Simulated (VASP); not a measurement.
# Nb3Si2O (P4mm) in VASP: single point with PBE

Aim: the single point of Nb3Si2O with PBE.

Everything below comes from runs of VASP 6.6.1. Logs are shortened: lines on timing, memory, paths and dates and some standing lists are left out, and cuts for length are marked.

## Step 1: The cell of the first run

The structure is tetragonal, space group P4mm (No. 99). Conventional cell: a = 3.373 Å, b = 3.373 Å, c = 8.156 Å, α = 90.00°, β = 90.00°, γ = 90.00°. Nb (site symmetry 4mm) has 5 Si at 2.60 to 2.74 Å and 9 Nb at 2.70 to 3.37 Å within 3.4 Å. Nb (site symmetry 4mm) has 4 O at 2.39 Å and 1 Nb at 2.70 Å and 5 Si at 2.71 to 2.92 Å within 3.2 Å. Within 3.4 Å of Nb (site symmetry 4mm) lie 5 Si at 2.59 to 2.76 Å and 8 Nb at 2.95 to 3.37 Å. Si (site symmetry 4mm) has 6 Nb at 2.59 to 2.74 Å and 4 Si at 3.37 Å and 4 O at 3.52 Å within 3.6 Å. Si (site symmetry 4mm) has 1 O at 1.79 Å within 2.4 Å. O (site symmetry 4mm) has 1 Si at 1.79 Å and 4 Nb at 2.39 Å within 2.4 Å.

The cell was generated, and may not be a known phase.

## Step 2: Single point, PBE

Contents of INCAR:

```
SYSTEM = Nb3Si2O
PREC     = Accurate       ! precision mode
ENCUT    = 600            ! plane-wave cutoff, eV
EDIFF    = 1E-6           ! SCF threshold, eV
ISMEAR   = 0              ! smearing method
SIGMA    = 0.2            ! smearing width, eV
LREAL    = .FALSE.        ! projectors in reciprocal space
LASPH    = .TRUE.         ! aspherical terms in the spheres
NELM     = 120            ! most SCF steps
ALGO     = Normal         ! electronic algorithm
ISIF     = 2              ! what is computed and relaxed
LWAVE    = .FALSE.        ! write WAVECAR
LCHARG   = .FALSE.        ! write CHGCAR
GGA      = PE             ! functional
NBANDS   = 36             ! bands
GGA_COMPAT= .FALSE.
```

Contents of KPOINTS:

```
regular mesh
0
G
  5 5 2
  0 0 0
```

Contents of POSCAR:

```
Nb3Si2O
1.0
    3.3728103345      0.0000000000      0.0000000000
    0.0000000000      3.3728103345      0.0000000000
    0.0000000000      0.0000000000      8.1555360085
Nb Si O
3 2 1
Direct
    0.0000000000      0.0000000000      0.6258062035
    0.0000000000      0.0000000000      0.2942642079
    0.5000000000      0.5000000000      0.8379068341
    0.0000000000      0.0000000000      0.9620242033
    0.5000000000      0.5000000000      0.4999028123
    0.5000000000      0.5000000000      0.2800977089
```

Potentials or basis: VASP PAW PBE potentials, release 64 (Nb_sv, Si, O).

On the command line:

```
$ cat potpaw_PBE.64/Nb_sv/POTCAR potpaw_PBE.64/Si/POTCAR potpaw_PBE.64/O/POTCAR > POTCAR
$ mpirun -np 1 vasp_std > vasp.out
```

OUTCAR:

```text
SYSTEM = Nb3Si2O
   PREC = Accurate
   ENCUT = 600
   EDIFF = 1E-6
   ISMEAR = 0
   LREAL = .FALSE.
   LASPH = .TRUE.
   NELM = 120
   ISIF = 2
   GGA = PE

 ion  position               nearest neighbor table
   1  0.000  0.000  0.626-   5 2.60   5 2.60   5 2.60   5 2.60   2 2.70   4 2.74   3 2.95   3 2.95
                             3 2.95   3 2.95
   2  0.000  0.000  0.294-   6 2.39   6 2.39   6 2.39   6 2.39   1 2.70   4 2.71   5 2.92   5 2.92
                             5 2.92   5 2.92
   3  0.500  0.500  0.838-   4 2.59   4 2.59   4 2.59   4 2.59   5 2.76   1 2.95   1 2.95   1 2.95
                             1 2.95
   4  0.000  0.000  0.962-   3 2.59   3 2.59   3 2.59   3 2.59   2 2.71   1 2.74
   5  0.500  0.500  0.500-   6 1.79   1 2.60   1 2.60   1 2.60   1 2.60   3 2.76   2 2.92   2 2.92
                             2 2.92   2 2.92
   6  0.500  0.500  0.280-   5 1.79   2 2.39   2 2.39   2 2.39   2 2.39

  LATTYP: Found a simple tetragonal cell.
 ALAT       =     3.3728103345
 C/A-ratio  =     2.4180239028

  Lattice vectors:

 A1 = (   3.3728103345,   0.0000000000,   0.0000000000)
 A2 = (   0.0000000000,   3.3728103345,   0.0000000000)
 A3 = (   0.0000000000,   0.0000000000,   8.1555360085)

Analysis of symmetry for initial positions (statically):
=====================================================================
 Subroutine PRICEL returns:
 Original cell was already a primitive cell.

 Routine SETGRP: Setting up the symmetry group for a
 simple tetragonal supercell.

 Subroutine GETGRP returns: Found  8 space group operations
 (whereof  8 operations were pure point group operations)
 out of a pool of 16 trial point group operations.

The static configuration has the point symmetry C_4v.

Analysis of symmetry for dynamics (positions and initial velocities):
=====================================================================
 Subroutine PRICEL returns:
 Original cell was already a primitive cell.

 Routine SETGRP: Setting up the symmetry group for a
 simple tetragonal supercell.

 Subroutine GETGRP returns: Found  8 space group operations
 (whereof  8 operations were pure point group operations)
 out of a pool of 16 trial point group operations.

The dynamic configuration has the point symmetry C_4v.

 Subroutine INISYM returns: Found  8 space group operations
 (whereof  8 operations are pure point group operations),
 and found     1 'primitive' translations

----------------------------------------------------------------------------------------

                                     Primitive cell

  volume of cell :      92.7762

  direct lattice vectors                    reciprocal lattice vectors
     3.372810335  0.000000000  0.000000000     0.296488655  0.000000000  0.000000000
     0.000000000  3.372810335  0.000000000     0.000000000  0.296488655  0.000000000
     0.000000000  0.000000000  8.155536009     0.000000000  0.000000000  0.122616098

  length of vectors
     3.372810335  3.372810335  8.155536009     0.296488655  0.296488655  0.122616098

  position of ions in fractional coordinates (direct lattice)
     0.000000000  0.000000000  0.625806203
     0.000000000  0.000000000  0.294264208
     0.500000000  0.500000000  0.837906834
     0.000000000  0.000000000  0.962024203
     0.500000000  0.500000000  0.499902812
     0.500000000  0.500000000  0.280097709

  ion indices of the primitive-cell ions
   primitive index   ion index
                 1           1
                 2           2
                 3           3
                 4           4
                 5           5
                 6           6

----------------------------------------------------------------------------------------

 KPOINTS: regular mesh

Automatic generation of k-mesh.
 Grid dimensions read from file:
 generate k-points for:    5    5    2

 Generating k-lattice:

  Cartesian coordinates                     Fractional coordinates (reciprocal lattice)
     0.059297731  0.000000000  0.000000000     0.200000000  0.000000000  0.000000000
     0.000000000  0.059297731  0.000000000     0.000000000  0.200000000  0.000000000
     0.000000000  0.000000000  0.061308049     0.000000000  0.000000000  0.500000000

  Length of vectors
     0.059297731  0.059297731  0.061308049

  Shift w.r.t. Gamma in fractional coordinates (k-lattice)
     0.000000000  0.000000000  0.000000000

 Subroutine IBZKPT returns following result:
 ===========================================

 Found     12 irreducible k-points:

 Following reciprocal coordinates:
            Coordinates               Weight
  0.000000  0.000000  0.000000      1.000000
  0.200000  0.000000  0.000000      4.000000
  0.400000  0.000000  0.000000      4.000000
  0.200000  0.200000  0.000000      4.000000
  0.400000  0.200000  0.000000      8.000000
  0.400000  0.400000  0.000000      4.000000
  0.000000  0.000000  0.500000      1.000000
  0.200000  0.000000  0.500000      4.000000
  0.400000  0.000000  0.500000      4.000000
  0.200000  0.200000  0.500000      4.000000
  0.400000  0.200000  0.500000      8.000000
  0.400000  0.400000  0.500000      4.000000
   k-points           NKPTS =     12   k-points in BZ     NKDIM =     12   number of bands    NBANDS=     36
   number of dos      NEDOS =    301   number of ions     NIONS =      6
   total plane-waves  NPLWV =  54880
   dimension x,y,z NGX =    28 NGY =   28 NGZ =   70
   dimension x,y,z NGXF=    56 NGYF=   56 NGZF=  140
   ions per type =               3   2   1
   NGX,Y,Z   is equivalent  to a cutoff of  13.80, 13.80, 14.27 a.u.
   NGXF,Y,Z  is equivalent  to a cutoff of  27.60, 27.60, 28.54 a.u.
 SYSTEM =  Nb3Si2O
   PREC   = accura    normal or accurate (medium, high low for compatibility)
   ISTART =      0    job   : 0-new  1-cont  2-samecut
   ICHARG =      2    charge: 1-file 2-atom 10-const
   ISPIN  =      1    spin polarized calculation?
   LNONCOLLINEAR =      F non collinear calculations
   LSORBIT =      F    spin-orbit coupling
   LASPH  =      T    aspherical Exc in radial PAW
   ENCUT  =  600.0 eV  44.10 Ry    6.64 a.u.   6.74  6.74 16.29*2*pi/ulx,y,z
   NELM   =    120;   NELMIN=  2; NELMDL= -5     # of ELM steps
   EDIFF  = 0.1E-05   stopping-criterion for ELM
   LREAL  =      F    real-space projection
   EDIFFG = 0.1E-04   stopping-criterion for IOM
   NSW    =      0    number of steps for IOM
   IBRION =     -1    ionic relax: 0-MD 1-quasi-New 2-CG
   NFREE  =      0    steps in history (QN), initial steepest desc. (CG)
   ISIF   =      2    stress and relaxation
   ISYM   =      2    0-nonsym 1-usesym 2-fastsym
   POTIM  = 0.5000    time-step for ionic-motion
   TEBEG  =    0.0;   TEEND  =   0.0 temperature during run
   PSTRESS=    0.0 pullay stress
   NELECT =      53.0000    total number of electrons
   NUPDOWN=      -1.0000    fix difference up-down
   EMIN   =  10.00;   EMAX   =-10.00  energy-range for DOS
   EFERMI =   0.00;   METHOD = LEGACY
   ISMEAR =     0;   SIGMA  =   0.20  broadening in eV -4-tet -1-fermi 0-gaus
   EFERMI_NEDOS =   21; number of points for ismear=-14 and -15
   IALGO  =     38    algorithm
   IMIX   =      4    mixing-type and parameters
     AMIX     =   0.40;   BMIX     =  1.00
     AMIX_MAG =   1.60;   BMIX_MAG =  1.00
  volume/ion in A,a.u.               =      15.46       104.35
  Fermi-wavevector in a.u.,A,eV,Ry     =   1.358380  2.566966 25.105426  1.845197
  Thomas-Fermi vector in A             =   2.485218
   LORBIT       =      0    0 simple, 1 ext, 2 COOP (PROOUT), +10 PAW based schemes
   GGA     = PE    functional components
   LHFCALC =     F    Hartree Fock is set to
   AEXX    =    0.0000 exact exchange contribution
   IVDW    =     0    specifies the selected vdW correction
   LEPSILON=     F    determine dielectric tensor
   LRPA    =     F    only Hartree local field effects (RPA)
 non-spin polarized calculation
 Gauss-broadening in eV      SIGMA  =   0.20
  energy-cutoff  :      600.00
  volume of cell :       92.78
 maximum number of plane-waves:      3112
 NGX is ok and might be reduce to    28
   NGX = 13   NGY = 13   NGZ = 33

 number of electron      52.9999997 magnetization

 Free energy of the ion-electron system (eV)
  ---------------------------------------------------
  ext. energy  EPLUGINS =         0.00000000
  ---------------------------------------------------
  free energy    TOTEN  =       -49.55066309 eV

  energy without entropy =      -49.45613124  energy(sigma->0) =      -49.50339717

 E-fermi :  10.3211     XC(G=0): -11.7526

 val. band max:       10.2965783209   @ k =   0.4000   0.2000   0.0000
 cond. band min:      10.3255379159   @ k =   0.2000   0.0000   0.0000
 fundamental gap:      0.0289595951
 Fermi energy:        10.3210735317

 k-point     1 :       0.0000    0.0000    0.0000
  band No.  band energies     occupation
      1     -45.7897      2.00000
      2     -44.3564      2.00000
      3     -44.1351      2.00000
      4     -21.8864      2.00000
      5     -21.8864      2.00000
      6     -21.6815      2.00000
[... 28 lines left out ...]
     35      13.0928      0.00000
     36      13.0932      0.00000

 k-point     2 :       0.2000    0.0000    0.0000
  band No.  band energies     occupation
      1     -45.7844      2.00000
      2     -44.3418      2.00000
      3     -44.1389      2.00000
      4     -21.9783      2.00000
      5     -21.8764      2.00000
      6     -21.6732      2.00000
[... 28 lines left out ...]
     35      12.9006      0.00000
     36      13.7000      0.00000

 k-point     3 :       0.4000    0.0000    0.0000
  band No.  band energies     occupation
      1     -45.7758      2.00000
      2     -44.3161      2.00000
      3     -44.1473      2.00000
      4     -22.1229      2.00000
      5     -21.8601      2.00000
      6     -21.6601      2.00000
[... 28 lines left out ...]
     35      13.4449      0.00000
     36      14.0719      0.00000

 k-point     4 :       0.2000    0.2000    0.0000
  band No.  band energies     occupation
      1     -45.7792      2.00000
      2     -44.3300      2.00000
      3     -44.1401      2.00000
      4     -21.9742      2.00000
      5     -21.9507      2.00000
      6     -21.6645      2.00000
[... 28 lines left out ...]
     35      13.4822      0.00000
     36      13.9140      0.00000

 k-point     5 :       0.4000    0.2000    0.0000
  band No.  band energies     occupation
      1     -45.7707      2.00000
      2     -44.3097      2.00000
      3     -44.1431      2.00000
      4     -22.0987      2.00000
      5     -21.9363      2.00000
      6     -21.6507      2.00000
[... 187 lines left out ...]
 k-point    10 :       0.2000    0.2000    0.5000
  band No.  band energies     occupation
      1     -45.7792      2.00000
      2     -44.3300      2.00000
      3     -44.1401      2.00000
      4     -21.9742      2.00000
      5     -21.9506      2.00000
      6     -21.6641      2.00000
[... 28 lines left out ...]
     35      13.6718      0.00000
     36      14.0771      0.00000

 k-point    11 :       0.4000    0.2000    0.5000
  band No.  band energies     occupation
      1     -45.7707      2.00000
      2     -44.3097      2.00000
      3     -44.1431      2.00000
      4     -22.0987      2.00000
      5     -21.9363      2.00000
      6     -21.6498      2.00000
[... 28 lines left out ...]
     35      13.7248      0.00000
     36      14.1363      0.00000

 k-point    12 :       0.4000    0.4000    0.5000
  band No.  band energies     occupation
      1     -45.7625      2.00000
      2     -44.2993      2.00000
      3     -44.1361      2.00000
      4     -22.0626      2.00000
      5     -22.0538      2.00000
      6     -21.6352      2.00000
[... 28 lines left out ...]
     35      13.9404      0.00000
     36      14.2845      0.00000

------------------------ aborting loop because EDIFF is reached ----------------------------------------

  FORCE on cell =-STRESS in cart. coord.  units (eV):
  Direction    XX          YY          ZZ          XY          YZ          ZX
  --------------------------------------------------------------------------------------
  -------------------------------------------------------------------------------------
  Total        0.2373181      0.2373181      0.2663239      0.0000000      0.0000000      0.0000000
  in kB        4.0983127      4.0983127      4.5992215      0.0000000      0.0000000      0.0000000
  external PRESSURE =       4.2652823 kB  Pullay stress =       0.0000000 kB

 VOLUME and BASIS-vectors are now :
 -----------------------------------------------------------------------------
  energy-cutoff  :      600.00
  volume of cell :       92.78
      direct lattice vectors                 reciprocal lattice vectors
     3.372810335  0.000000000  0.000000000     0.296488655  0.000000000  0.000000000
     0.000000000  3.372810335  0.000000000     0.000000000  0.296488655  0.000000000
     0.000000000  0.000000000  8.155536009     0.000000000  0.000000000  0.122616098

 POSITION                                       TOTAL-FORCE (eV/Angst)
 -----------------------------------------------------------------------------------
      0.00000      0.00000      5.10379        -0.000000      0.000000      0.004789
      0.00000      0.00000      2.39988         0.000000      0.000000     -0.012354
      1.68641      1.68641      6.83358        -0.000000     -0.000000     -0.006105
      0.00000      0.00000      7.84582        -0.000000      0.000000     -0.008265
      1.68641      1.68641      4.07698        -0.000000      0.000000      0.056890
      1.68641      1.68641      2.28435        -0.000000     -0.000000     -0.034955
 -----------------------------------------------------------------------------------
    total drift:                                0.000000      0.000000     -0.000302

  FREE ENERGIE OF THE ION-ELECTRON SYSTEM (eV)
  ---------------------------------------------------
  free  energy   TOTEN  =       -49.5506630937 eV

  energy  without entropy=      -49.4561312450  energy(sigma->0) =      -49.50339717
```

Wall time 1.7 min (1 thread of Intel Xeon 8481C, shared host); peak memory 0.23 GiB.

What came out:

* Free energy: -49.5507 eV
* Pressure: 0.4 GPa
* Largest force: 0.057 eV/Å
* Band gap on the k mesh: zero (an odd number of electrons rules out a gap without spin polarisation)

Forces on the atoms (eV/Å):
```
Nb   0.000  0.000  0.005
Nb   0.000  0.000 -0.012
Nb   0.000  0.000 -0.006
Si   0.000  0.000 -0.008
Si   0.000  0.000  0.057
O    0.000  0.000 -0.035
```

Levels at points of the mesh, in eV from the Fermi level:
```csv
k point,band 23,band 24,band 25,band 26,band 27,band 28,band 29,band 30,band 31,band 32
"(0.00, 0.00, 0.00)",-1.53,-1.53,-0.64,-0.16,-0.16,-0.09,0.22,0.65,1.73,1.73
"(0.00, 0.00, 0.50)",-1.53,-1.50,-0.53,-0.07,-0.04,-0.04,0.24,0.61,1.18,1.18
```

Caveat: the k points lie up to 0.39 Å⁻¹ apart, too coarse for converged energies and pressures of a metal; an odd number of electrons without spin polarisation forces a metal; a magnetic or distorted state may lie lower.

The gap in the log of VASP goes by the Fermi energy; the results here count the filled bands.